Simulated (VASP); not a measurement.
AsH3: relaxation of cell and atoms with PBE

The system is AsH3.

```xyz
4
Lattice="3.0478 0.0000 0.0000 0.0000 3.0478 0.0000 0.0000 0.0000 3.0478" Properties=species:S:1:pos:R:3 pbc="T T T"
H     0.0000    1.5239    1.5239
H     1.5239    0.0000    1.5239
H     1.5239    1.5239    0.0000
As    0.0000    0.0000    0.0000
```

```json
{
 "Program": "VASP 6.6.1",
 "Task": "relaxation of cell and atoms",
 "Functional": "PBE",
 "Potentials or basis": "VASP PAW PBE potentials, release 64 (H, As)",
 "Cutoff": "500 eV",
 "k mesh": "6 × 6 × 6",
 "Occupations": "gaussian, width 0.1 eV",
 "Spin": "no spin polarisation",
 "Dipole correction": "no",
 "Further INCAR settings": "ALGO = Normal; EDIFF = 1e-07; IBRION = 2; EDIFFG = -0.04; NSW = 90; ISIF = 3"
}
```

```yaml
Pressure_after_relaxing: -0.3 GPa
Band_gap_on_the_k_mesh: zero (bands 4 and 5 overlap by 4.49 eV)
```

Final structure:
```
H As
1.0
     3.04783    0.00000    0.00000
     0.00000    3.04783    0.00000
     0.00000    0.00000    3.04783
H As
3 1
Cartesian
  0.0000 1.5239 1.5239
  1.5239 0.0000 1.5239
  1.5239 1.5239 0.0000
  0.0000 0.0000 0.0000
```

Levels at points of the mesh, in eV from the Fermi level:
```tsv
k point	band 1	band 2	band 3	band 4	band 5	band 6	band 7	band 8
(0.00, 0.00, 0.00)	-15.83	-0.45	-0.45	0.06	0.44	0.44	0.44	14.05
(0.50, 0.00, 0.00)	-13.19	-10.05	1.08	1.19	2.09	2.09	6.62	7.44
(0.50, 0.50, 0.00)	-10.59	-7.43	-7.43	-4.59	3.59	5.44	5.44	10.23
(0.50, 0.50, 0.50)	-8.53	-3.64	-3.64	-3.64	-3.31	-3.31	-3.31	4.82
```

Wall time 4.8 s on 1 thread of Intel Xeon 8481C, with other jobs on the host, peak memory 0.13 GiB.

Caveat: the relaxation stopped at its first step, so nothing moved.
